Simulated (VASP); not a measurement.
# LuSi2N (I4mm) in VASP: single point with PBE

Aim: the single point of LuSi2N with PBE.

Program: VASP 6.6.1. These are calculated values, not measurements. Logs are shortened: lines on timing, memory, paths and dates and some standing lists are left out, and cuts for length are marked.

## Step 1: The cell of the first run

The structure is tetragonal, space group I4mm (No. 107). The conventional cell has a = 5.533 Å, b = 5.533 Å, c = 4.538 Å, α = 90.00°, β = 90.00°, γ = 90.00°. Within 3.1 Å of Lu (site symmetry 4mm) lie 2 N at 2.23 to 2.31 Å and 8 Si at 2.94 to 3.05 Å. Within 3.1 Å of Si (site symmetry 2mm) lie 2 Si at 2.27 Å and 4 N at 2.92 to 3.07 Å and 4 Lu at 2.94 to 3.05 Å. N (site symmetry 4mm) has 2 Lu at 2.23 to 2.31 Å and 8 Si at 2.92 to 3.07 Å within 3.1 Å.

The cell was generated, and may not be a known phase.

## Step 2: Single point, PBE

Contents of INCAR:

```
SYSTEM = LuSi2N
PREC = Accurate
ENCUT = 600
EDIFF = 1E-6
ISMEAR = 0
SIGMA = 0.2
LREAL = .False.
LASPH = .True.
NELM = 120
ALGO = Normal
ISIF = 2
LWAVE = .False.
LCHARG = .False.
GGA = PE
NBANDS = 27
GGA_COMPAT = .False.
```

Contents of KPOINTS:

```
regular mesh
0
Gamma
  6 6 6
  0 0 0
```

Contents of POSCAR:

```
LuSi2N
1.0
   -2.7664906352      2.7664906352      2.2689853852
    2.7664906352     -2.7664906352      2.2689853852
    2.7664906352      2.7664906352     -2.2689853852
Lu Si N
1 2 1
Direct
    1.0258964540      1.0258964540      0.0000000000
    0.2419674541      0.7419674541      0.5000000000
    0.7419674541      0.2419674541      0.5000000000
    0.5343501178      0.5343501178      0.0000000000
```

Potentials or basis: VASP PAW PBE potentials, release 64 (Lu, Si, N).

Run with:

```sh
$ cat potpaw_PBE.64/Lu/POTCAR potpaw_PBE.64/Si/POTCAR potpaw_PBE.64/N/POTCAR > POTCAR
$ mpirun -np 1 vasp_std > vasp.out
```

OUTCAR:

```text
SYSTEM = LuSi2N
   PREC = Accurate
   ENCUT = 600
   EDIFF = 1E-6
   ISMEAR = 0
   LREAL = .False.
   LASPH = .True.
   NELM = 120
   ISIF = 2
   GGA = PE

 ion  position               nearest neighbor table
   1  0.026  0.026  0.000-   4 2.23   4 2.31   2 2.94   3 2.94   2 2.94   3 2.94   3 3.05   2 3.05
                             3 3.05   2 3.05
   2  0.242  0.742  0.500-   3 2.27   3 2.27   1 2.94   1 2.94   1 3.05   1 3.05
   3  0.742  0.242  0.500-   2 2.27   2 2.27   1 2.94   1 2.94   1 3.05   1 3.05
   4  0.534  0.534  0.000-   1 2.23   1 2.31

  LATTYP: Found a body centered tetragonal cell.
 ALAT       =     5.5329812704
 C/A-ratio  =     0.8201673833

  Lattice vectors:

 A1 = (  -2.7664906352,   2.7664906352,   2.2689853852)
 A2 = (   2.7664906352,  -2.7664906352,   2.2689853852)
 A3 = (   2.7664906352,   2.7664906352,  -2.2689853852)

Analysis of symmetry for initial positions (statically):
=====================================================================
 Subroutine PRICEL returns:
 Original cell was already a primitive cell.

 Routine SETGRP: Setting up the symmetry group for a
 body centered tetragonal supercell.

 Subroutine GETGRP returns: Found  8 space group operations
 (whereof  8 operations were pure point group operations)
 out of a pool of 16 trial point group operations.

The static configuration has the point symmetry C_4v.

Analysis of symmetry for dynamics (positions and initial velocities):
=====================================================================
 Subroutine PRICEL returns:
 Original cell was already a primitive cell.

 Routine SETGRP: Setting up the symmetry group for a
 body centered tetragonal supercell.

 Subroutine GETGRP returns: Found  8 space group operations
 (whereof  8 operations were pure point group operations)
 out of a pool of 16 trial point group operations.

The dynamic configuration has the point symmetry C_4v.

 Subroutine INISYM returns: Found  8 space group operations
 (whereof  8 operations are pure point group operations),
 and found     1 'primitive' translations

----------------------------------------------------------------------------------------

                                     Primitive cell

  volume of cell :      69.4625

  direct lattice vectors                    reciprocal lattice vectors
    -2.766490635  2.766490635  2.268985385     0.000000000  0.180734391  0.220362812
     2.766490635 -2.766490635  2.268985385     0.180734391  0.000000000  0.220362812
     2.766490635  2.766490635 -2.268985385     0.180734391  0.180734391  0.000000000

  length of vectors
     4.522746461  4.522746461  4.522746461     0.284999454  0.284999454  0.255597027

  position of ions in fractional coordinates (direct lattice)
     0.025896454  0.025896454  0.000000000
     0.241967454  0.741967454  0.500000000
     0.741967454  0.241967454  0.500000000
     0.534350118  0.534350118  0.000000000

  ion indices of the primitive-cell ions
   primitive index   ion index
                 1           1
                 2           2
                 3           3
                 4           4

----------------------------------------------------------------------------------------

 KPOINTS: regular mesh

Automatic generation of k-mesh.
 Grid dimensions read from file:
 generate k-points for:    6    6    6

 Generating k-lattice:

  Cartesian coordinates                     Fractional coordinates (reciprocal lattice)
     0.000000000  0.030122398  0.036727135     0.166666667  0.000000000  0.000000000
     0.030122398  0.000000000  0.036727135     0.000000000  0.166666667  0.000000000
     0.030122398  0.030122398  0.000000000     0.000000000  0.000000000  0.166666667

  Length of vectors
     0.047499909  0.047499909  0.042599504

  Shift w.r.t. Gamma in fractional coordinates (k-lattice)
     0.000000000  0.000000000  0.000000000

 Subroutine IBZKPT returns following result:
 ===========================================

 Found     30 irreducible k-points:

 Following reciprocal coordinates:
            Coordinates               Weight
  0.000000  0.000000  0.000000      1.000000
  0.166667  0.000000 -0.000000      8.000000
  0.333333  0.000000 -0.000000      8.000000
  0.500000  0.000000 -0.000000      4.000000
  0.166667  0.166667 -0.000000      8.000000
  0.333333  0.166667 -0.000000     16.000000
[... 16 lines left out ...]
 -0.333333 -0.333333  0.166667      8.000000
 -0.166667 -0.333333  0.166667      8.000000
 [... further k-points ...]
   k-points           NKPTS =     30   k-points in BZ     NKDIM =     30   number of bands    NBANDS=     27
   number of dos      NEDOS =    301   number of ions     NIONS =      4
   total plane-waves  NPLWV =  46656
   dimension x,y,z NGX =    36 NGY =   36 NGZ =   36
   dimension x,y,z NGXF=    72 NGYF=   72 NGZF=   72
   ions per type =               1   2   1
   NGX,Y,Z   is equivalent  to a cutoff of  13.23, 13.23, 13.23 a.u.
   NGXF,Y,Z  is equivalent  to a cutoff of  26.47, 26.47, 26.47 a.u.
 SYSTEM =  LuSi2N
   PREC   = accura    normal or accurate (medium, high low for compatibility)
   ISTART =      0    job   : 0-new  1-cont  2-samecut
   ICHARG =      2    charge: 1-file 2-atom 10-const
   ISPIN  =      1    spin polarized calculation?
   LNONCOLLINEAR =      F non collinear calculations
   LSORBIT =      F    spin-orbit coupling
   LASPH  =      T    aspherical Exc in radial PAW
   ENCUT  =  600.0 eV  44.10 Ry    6.64 a.u.   9.03  9.03  9.03*2*pi/ulx,y,z
   NELM   =    120;   NELMIN=  2; NELMDL= -5     # of ELM steps
   EDIFF  = 0.1E-05   stopping-criterion for ELM
   LREAL  =      F    real-space projection
   EDIFFG = 0.1E-04   stopping-criterion for IOM
   NSW    =      0    number of steps for IOM
   IBRION =     -1    ionic relax: 0-MD 1-quasi-New 2-CG
   NFREE  =      0    steps in history (QN), initial steepest desc. (CG)
   ISIF   =      2    stress and relaxation
   ISYM   =      2    0-nonsym 1-usesym 2-fastsym
   POTIM  = 0.5000    time-step for ionic-motion
   TEBEG  =    0.0;   TEEND  =   0.0 temperature during run
   PSTRESS=    0.0 pullay stress
   NELECT =      38.0000    total number of electrons
   NUPDOWN=      -1.0000    fix difference up-down
   EMIN   =  10.00;   EMAX   =-10.00  energy-range for DOS
   EFERMI =   0.00;   METHOD = LEGACY
   ISMEAR =     0;   SIGMA  =   0.20  broadening in eV -4-tet -1-fermi 0-gaus
   EFERMI_NEDOS =   21; number of points for ismear=-14 and -15
   IALGO  =     38    algorithm
   IMIX   =      4    mixing-type and parameters
     AMIX     =   0.40;   BMIX     =  1.00
     AMIX_MAG =   1.60;   BMIX_MAG =  1.00
  volume/ion in A,a.u.               =      17.37       117.19
  Fermi-wavevector in a.u.,A,eV,Ry     =   1.338914  2.530180 24.391036  1.792691
  Thomas-Fermi vector in A             =   2.467347
   LORBIT       =      0    0 simple, 1 ext, 2 COOP (PROOUT), +10 PAW based schemes
   GGA     = PE    functional components
   LHFCALC =     F    Hartree Fock is set to
   AEXX    =    0.0000 exact exchange contribution
   IVDW    =     0    specifies the selected vdW correction
   LEPSILON=     F    determine dielectric tensor
   LRPA    =     F    only Hartree local field effects (RPA)
 non-spin polarized calculation
 Gauss-broadening in eV      SIGMA  =   0.20
  energy-cutoff  :      600.00
  volume of cell :       69.46
 maximum number of plane-waves:      2335
   NGX = 19   NGY = 19   NGZ = 19

 number of electron      38.0000002 magnetization

 Free energy of the ion-electron system (eV)
  ---------------------------------------------------
  ext. energy  EPLUGINS =         0.00000000
  ---------------------------------------------------
  free energy    TOTEN  =       -22.00830563 eV

  energy without entropy =      -21.95931673  energy(sigma->0) =      -21.98381118

 E-fermi :   4.5757     XC(G=0): -10.7090

 val. band max:        4.5113208752   @ k =  -0.3333   0.1667   0.0000
 cond. band min:       4.5824298309   @ k =  -0.3333   0.3333   0.3333
 fundamental gap:      0.0711089557
 Fermi energy:         4.5756578246

 k-point     1 :       0.0000    0.0000    0.0000
  band No.  band energies     occupation
      1     -50.5516      2.00000
      2     -21.3615      2.00000
      3     -21.3615      2.00000
      4     -21.0842      2.00000
      5      -8.6977      2.00000
      6      -4.9682      2.00000
[... 19 lines left out ...]
     26      10.6981      0.00000
     27      10.6981      0.00000

 k-point     2 :       0.1667    0.0000   -0.0000
  band No.  band energies     occupation
      1     -50.5515      2.00000
      2     -21.3648      2.00000
      3     -21.3637      2.00000
      4     -21.1014      2.00000
      5      -8.4553      2.00000
      6      -4.8422      2.00000
[... 19 lines left out ...]
     26      10.1902      0.00000
     27      10.5429      0.00000

 k-point     3 :       0.3333    0.0000   -0.0000
  band No.  band energies     occupation
      1     -50.5512      2.00000
      2     -21.3717      2.00000
      3     -21.3681      2.00000
      4     -21.1350      2.00000
      5      -7.9050      2.00000
      6      -4.4596      2.00000
[... 19 lines left out ...]
     26      10.7521      0.00000
     27      11.2121      0.00000

 k-point     4 :       0.5000    0.0000   -0.0000
  band No.  band energies     occupation
      1     -50.5510      2.00000
      2     -21.3753      2.00000
      3     -21.3703      2.00000
      4     -21.1514      2.00000
      5      -7.5848      2.00000
      6      -3.9825      2.00000
[... 19 lines left out ...]
     26      11.3005      0.00000
     27      12.3413      0.00000
[... 516 lines left out ...]
      4     -21.1388      2.00000
      5      -7.7343      2.00000
      6      -4.3325      2.00000
[... 19 lines left out ...]
     26      11.2206      0.00000
     27      11.3944      0.00000

 k-point    23 :      -0.3333   -0.3333    0.1667
  band No.  band energies     occupation
      1     -50.5510      2.00000
      2     -21.3785      2.00000
      3     -21.3744      2.00000
      4     -21.1402      2.00000
      5      -7.7157      2.00000
      6      -4.2251      2.00000
[... 19 lines left out ...]
     26      10.8160      0.00000
     27      11.0898      0.00000

 k-point    24 :      -0.1667   -0.3333    0.1667
  band No.  band energies     occupation
      1     -50.5510      2.00000
      2     -21.3716      2.00000
      3     -21.3704      2.00000
      4     -21.1525      2.00000
      5      -7.6504      2.00000
      6      -3.7606      2.00000
[... 19 lines left out ...]
     26      10.1846      0.00000
     27      11.0808      0.00000

 [... further k-points ...]

------------------------ aborting loop because EDIFF is reached ----------------------------------------

  FORCE on cell =-STRESS in cart. coord.  units (eV):
  Direction    XX          YY          ZZ          XY          YZ          ZX
  --------------------------------------------------------------------------------------
  -------------------------------------------------------------------------------------
  Total        0.0064167      0.0064167      0.4897052      0.0000000      0.0000000      0.0000000
  in kB        0.1480028      0.1480028     11.2952339      0.0000000      0.0000000      0.0000000
  external PRESSURE =       3.8637465 kB  Pullay stress =       0.0000000 kB

 VOLUME and BASIS-vectors are now :
 -----------------------------------------------------------------------------
  energy-cutoff  :      600.00
  volume of cell :       69.46
      direct lattice vectors                 reciprocal lattice vectors
    -2.766490635  2.766490635  2.268985385     0.000000000  0.180734391  0.220362812
     2.766490635 -2.766490635  2.268985385     0.180734391  0.000000000  0.220362812
     2.766490635  2.766490635 -2.268985385     0.180734391  0.180734391  0.000000000

 POSITION                                       TOTAL-FORCE (eV/Angst)
 -----------------------------------------------------------------------------------
      0.00000      0.00000      0.11752        -0.000000     -0.000000      0.054917
      2.76649      0.00000      1.09804        -0.000000      0.000000      0.013581
      0.00000      2.76649      1.09804         0.000000     -0.000000      0.013581
      0.00000      0.00000      2.42487         0.000000      0.000000     -0.082079
 -----------------------------------------------------------------------------------
    total drift:                                0.000000      0.000000     -0.000598

  FREE ENERGIE OF THE ION-ELECTRON SYSTEM (eV)
  ---------------------------------------------------
  free  energy   TOTEN  =       -22.0083056286 eV

  energy  without entropy=      -21.9593167299  energy(sigma->0) =      -21.98381118
```

Wall time 77 s (1 thread of Intel Xeon 8481C, shared host); peak memory 0.25 GiB.

Results:

- Free energy: -22.0083 eV
- Pressure: 0.4 GPa
- Largest force: 0.082 eV/Å
- Band gap on the k mesh: zero (bands 19 and 20 overlap by 1.89 eV)

Forces in eV/Å, atoms in the order of the input:
```
Lu   0.000  0.000  0.055
Si   0.000  0.000  0.014
Si   0.000  0.000  0.014
N    0.000  0.000 -0.082
```

Stress tensor (GPa, compression positive):
```
0.01 0.00 0.00
0.00 0.01 0.00
0.00 0.00 1.13
```

Levels at points of the mesh, in eV from the Fermi level:
```tsv
k point	band 17	band 18	band 19	band 20	band 21	band 22
(0.00, 0.00, 0.00)	-1.40	-0.59	0.24	0.24	0.64	1.06
(0.50, 0.00, 0.00)	-1.84	-0.75	-0.61	0.30	2.24	3.78
(0.50, 0.50, 0.00)	-1.63	-1.11	-0.71	-0.58	2.60	3.59
(0.50, 0.50, 0.50)	-3.41	0.48	1.31	1.31	2.50	2.50
```

Caveat: spin-orbit coupling is left out, which moves the levels of the heavy elements.

The gap in the log of VASP goes by the Fermi energy; the results here count the filled bands.